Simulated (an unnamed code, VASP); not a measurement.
**W in VASP and in the unnamed code**

The input INCAR:

```
SYSTEM = W
ALGO = Fast ; EDIFF = 1E-6
ENCUT = 520 ; ISIF = 2
ISMEAR = 0 ; LASPH = .True.
LCHARG = .False. ; LREAL = .False.
LWAVE = .False. ; NBANDS = 13
NELM = 100 ; PREC = Accurate
SIGMA = 0.15
```

File KPOINTS:

```
k-points
0
Gamma
  20 20 20
  0 0 0
```

POSCAR

```
W
1.0
   -1.6256264961      1.5523972520      1.5523972520
    1.5523972520     -1.6256264961      1.5523972520
    1.5523972520      1.5523972520     -1.6256264961
W
1
Direct
    0.0000000000      0.0000000000      0.0000000000
```

Input for the unnamed code:

```yaml
crystal:
  lattice:
    - [-1.6256264961, 1.552397252, 1.552397252]
    - [1.552397252, -1.6256264961, 1.552397252]
    - [1.552397252, 1.552397252, -1.6256264961]
  atoms:
    - { symbol: W, position: [0.0, 0.0, 0.0] }
basis:
  ecutwfc: 420
kpoints:
  mp_grid: { grid: [20, 20, 20] }
hamiltonian:
  xc: lda
  pseudopotentials: { kind: paw, paw: { folder: soft_1 } }
scf:
  occupations: { method: gaussian, width: 0.15 }
output:
  forces: true
  stress: true
  eigenvalues: true
  write_density: true
  write_potential: true
  elf: true
  volumetric_format: npy
```

Change from the starting cell: equal engineering shear yz, xz and xy -0.0467, equal normal strain along x, y and z -0.0100.

Alike in both runs: task single point; functional LDA; k mesh 20 × 20 × 20; occupations gaussian, width 0.15 eV; no spin polarisation.

|  | VASP | unnamed code |
| --- | --- | --- |
| version | VASP 6.6.1 | unnamed code |
| potentials or method | VASP PAW LDA potentials, release 64 (W_sv) | scalar-relativistic, plane waves, PAW |
| plane-wave cutoff (eV) | 520 | 420 |
| valence electrons in the cell | 14 | 14 |

```tsv
	VASP	unnamed code	unnamed code less VASP
gap on the k mesh at the Fermi level (eV)	none	none	-
pressure (GPa)	14.9	12.6	-2.26
traceless stress, the component that is largest in VASP (GPa)	9.94	9.69	-0.248
```

The unnamed code warns that its potentials were made for another functional, while VASP's fit it. LDA's correlation is that of Perdew and Zunger in VASP and of Perdew and Wang (1992) in the unnamed code. A gap of «none» marks a metal or a gap that the smearing closes.

Spin-orbit coupling is off throughout.

How long it took:

- unnamed code: 13 s of wall time on 1 thread of an Arm Neoverse V1, started by `dft run input.yaml --threads 1 --pin off --max-ram 2048MiB --backend cpu --events-out ev --progress --plain --runs-dir out`.

Each run was timed once on a host shared with other jobs, which can slow it. A time includes anything else that the run computed. The unnamed code was a development build.
